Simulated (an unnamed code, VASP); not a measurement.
# Ta2GeO in VASP and in the unnamed code

```xyz
4
Lattice="3.7373 0.0000 0.0000 0.0000 3.7373 0.0000 0.0000 0.0000 5.2696" Properties=species:S:1:pos:R:3 pbc="T T T"
Ta    1.8686    0.0000    4.4923
Ta    0.0000    1.8686    0.7773
Ge    0.0000    0.0000    2.6348
O     1.8686    1.8686    0.0000
```

Change from the starting cell: species swapped into the ZnGeAs2 type (P-4m2, No. 115).

Alike in both runs: functional PBE; k mesh 12 × 12 × 10; occupations gaussian, width 0.1 eV; no spin polarisation.

The unnamed code relaxed the structure, and its values are those at the end. VASP's run is a single point on that final structure, the one shown.

|  | VASP | unnamed code |
| --- | --- | --- |
| version | VASP 6.6.1 | unnamed code |
| potentials or method | VASP PAW PBE potentials, release 64 (Ta_pv, Ge_d, O) | scalar-relativistic, plane waves, PAW |
| plane-wave cutoff (eV) | 520 | 420 |
| valence electrons in the cell | 42 | 46 |

The unnamed code gave:

| Item | Value |
| --- | --- |
| gap on the k mesh at the Fermi level (eV) | none |
| pressure (GPa) | 0.0 |
| rms of the force components (eV/Å) | 0.000 |

Problem. What did VASP give for the same quantities?

Solution. gap on the k mesh at the Fermi level (eV): none; pressure (GPa): 0.2; rms of the force components (eV/Å): 0.014.

A gap of «none» marks a metal or a gap that the smearing closes. VASP's potentials hold 42 valence electrons a cell and the unnamed code's 46, so a difference there can come from the potentials and not from the codes.

Spin-orbit coupling is off throughout.

Time and hardware:

|  | VASP | unnamed code |
| --- | --- | --- |
| wall time | not given | 208 s |
| run on | 1 core | 1 thread |
| processor | Intel Xeon Platinum 8488C (Sapphire Rapids) | Intel Xeon Platinum 8488C (Sapphire Rapids) |
| launch command | `mpirun -np 1 vasp_std > vasp.out` | `dft run input.yaml --threads 1 --pin off --max-ram 2560MiB --backend cpu --events-out ev --progress --plain --runs-dir out` |

Each run was timed once on a host shared with other jobs, which can slow it. The unnamed code's time covers its whole relaxation, of 8 steps. The unnamed code was a development build. These times show the scale of the cost.
